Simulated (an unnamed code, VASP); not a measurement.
# Cu: VASP beside the unnamed code

Contents of INCAR:

```
SYSTEM = Cu
PREC = Accurate
ENCUT = 520
EDIFF = 1E-6
ISMEAR = 0
SIGMA = 0.15
LREAL = .FALSE.
LASPH = .TRUE.
NELM = 80
ALGO = Fast
ISIF = 2
LWAVE = .FALSE.
LCHARG = .TRUE.
GGA = PS
LELF = .TRUE.
LVHAR = .TRUE.
NBANDS = 12
```

KPOINTS

```
regular mesh
0
G
  30 30 30
  0 0 0
```

The input POSCAR:

```
Cu
1.0
   -1.3294843841      1.3294843841      1.4688077899
    1.3294843841     -1.3294843841      1.4688077899
    1.3294843841      1.3294843841     -1.4688077899
Cu
1
Direct
    0.0000000000      0.0000000000      0.0000000000
```

Input for the unnamed code:

```yaml
crystal:
  lattice:
    - [-1.3294843841, 1.3294843841, 1.4688077899]
    - [1.3294843841, -1.3294843841, 1.4688077899]
    - [1.3294843841, 1.3294843841, -1.4688077899]
  atoms:
    - { symbol: Cu, position: [0.0, 0.0, 0.0] }
basis:
  ecutwfc: 420
kpoints:
  mp_grid: { grid: [30, 30, 30] }
hamiltonian:
  xc: pbesol
scf:
  occupations: { method: gaussian, width: 0.15 }
output:
  forces: true
  stress: true
  eigenvalues: true
```

Change from the starting cell: strain -0.080 along x and y, +0.080 along z, atoms carried along.

Alike in both runs: task single point; functional PBEsol; k mesh 30 × 30 × 30; occupations gaussian, width 0.15 eV; no spin polarisation.

|  | VASP | unnamed code |
| --- | --- | --- |
| version | VASP 6.6.1 | unnamed code |
| potentials or method | VASP PAW PBE potentials, release 64 (Cu) | scalar-relativistic, plane waves, PAW |
| plane-wave cutoff (eV) | 520 | 420 |
| valence electrons in the cell | 11 | 19 |

VASP gave:

```
gap on the k mesh at the Fermi level (eV)                     : none
pressure (GPa)                                                : 19.7
traceless stress, the component that is largest in VASP (GPa) : 1.53
```

Q: Which values does the unnamed code return?

A: gap on the k mesh at the Fermi level (eV): none; pressure (GPa): 18.6; traceless stress, the component that is largest in VASP (GPa): 1.54.

VASP's potentials were made for PBE, not for PBEsol. A gap of «none» marks a metal or a gap that the smearing closes. VASP's potentials hold 11 valence electrons a cell and the unnamed code's 19, so a difference there can come from the potentials and not from the codes.

Time and hardware:

|  | VASP | unnamed code |
| --- | --- | --- |
| wall time | not given | 21 s |
| run on | 1 core | 2 threads |
| processor | Intel Xeon 8259CL | Intel Xeon at 2.5 GHz (Skylake/Cascade Lake) |
| launch command | `mpirun -np 1 vasp_std > vasp.out` | `dft run input.yaml --threads 2 --pin off --max-ram 5120MiB --backend cpu --events-out ev --progress --plain --runs-dir out` |

Each time is that of a single run on a shared host, so it is rough. A time includes anything else that the run computed. The unnamed code was a development build. These times show the scale of the cost.
